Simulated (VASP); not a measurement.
Here is a VASP 6.6.1 calculation.

INCAR

```
SYSTEM = BeS
  PREC = Accurate
  ENCUT = 600
  EDIFF = 1E-6
  ISMEAR = 0
  SIGMA = 0.01
  LREAL = .FALSE.
  LASPH = .TRUE.
  NELM = 120
  ALGO = Normal
  ISIF = 2
  LWAVE = .FALSE.
  LCHARG = .TRUE.
  GGA = PS
  LELF = .TRUE.
  LVHAR = .TRUE.
  NBANDS = 11
  GGA_COMPAT = .FALSE.
```

KPOINTS

```
regular mesh
0
G
  6 6 6
  0 0 0
```

The input POSCAR:

```
BeS
1.0
    0.0373948194      2.4485454962      2.4485454962
    2.4485454962      0.0373948194      2.4485454962
    2.4485454962      2.4485454962      0.0373948194
Be S
1 1
Direct
    0.0007945805      0.0007945805      0.0007945805
    0.2492054195      0.2492054195      0.2492054195
```

Potentials or basis: VASP PAW PBE potentials, release 64 (Be, S).

Command:

```console
$ cat potpaw_PBE.64/Be/POTCAR potpaw_PBE.64/S/POTCAR > POTCAR
$ mpirun -np 1 vasp_std > vasp.out
```

(1) What does it give for the pressure?

(2) What does it give for the band gap on the k mesh?

Results:

(1) -1.0 GPa.

(2) 2.87 eV, indirect (least direct gap 5.20 eV).

Caveat: the PAW data sets were made with another functional, which shifts forces and pressure a little.

Run time: the PBEsol single point behind this (2 atoms in its input) took 8.7 s of wall time on one MPI rank of Intel Xeon Platinum 8559C (Emerald Rapids). The host was shared with other jobs, which can slow a run.
